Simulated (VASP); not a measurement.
Here is a VASP 6.6.1 calculation.

The input INCAR:

```
SYSTEM = CaF2
PREC = Accurate ; ENCUT = 520
EDIFF = 1E-6 ; ISMEAR = 0
SIGMA = 0.1 ; LREAL = .FALSE.
LASPH = .TRUE. ; NELM = 100
ALGO = Normal ; ISIF = 2
LWAVE = .FALSE. ; LCHARG = .TRUE.
GGA = PE ; LELF = .TRUE.
LVHAR = .TRUE. ; NBANDS = 19
```

Contents of KPOINTS:

```
Automatic mesh
0
G
  6 6 4
  0 0 0
```

The input POSCAR:

```
CaF2
1.0
    3.1252268700      0.0000000000      0.0000000000
   -1.5626134300      2.7065258600      0.0000000000
    0.0000000000      0.0000000000      5.1348874600
Ca F
1 2
Direct
    0.0000000000      0.0000000000      0.0000000000
    0.3333333300      0.6666666700      0.2500000000
    0.6666666700      0.3333333300      0.7500000000
```

Potentials or basis: VASP PAW PBE potentials, release 64 (Ca_sv, F).

Run with:

```sh
$ cat potpaw_PBE.64/Ca_sv/POTCAR potpaw_PBE.64/F/POTCAR > POTCAR
$ mpirun -np 1 vasp_std > vasp.out
```

Q: Predict the band gap on the k mesh.

A: 7.22 eV, indirect (least direct gap 7.42 eV).

Q: What does it give for the largest force?

A: 0.713 eV/Å.

Stress tensor (GPa, compression positive):
```
20.97  0.00  0.00
 0.00 20.97  0.00
 0.00  0.00 -5.82
```

A k mesh can miss the band edges.

Cost: the PBE single point behind this (3 atoms in its input) needed 17 s on one MPI rank of Intel Xeon Platinum 8259CL (Skylake/Cascade Lake). The host was shared with other jobs, which can slow a run.
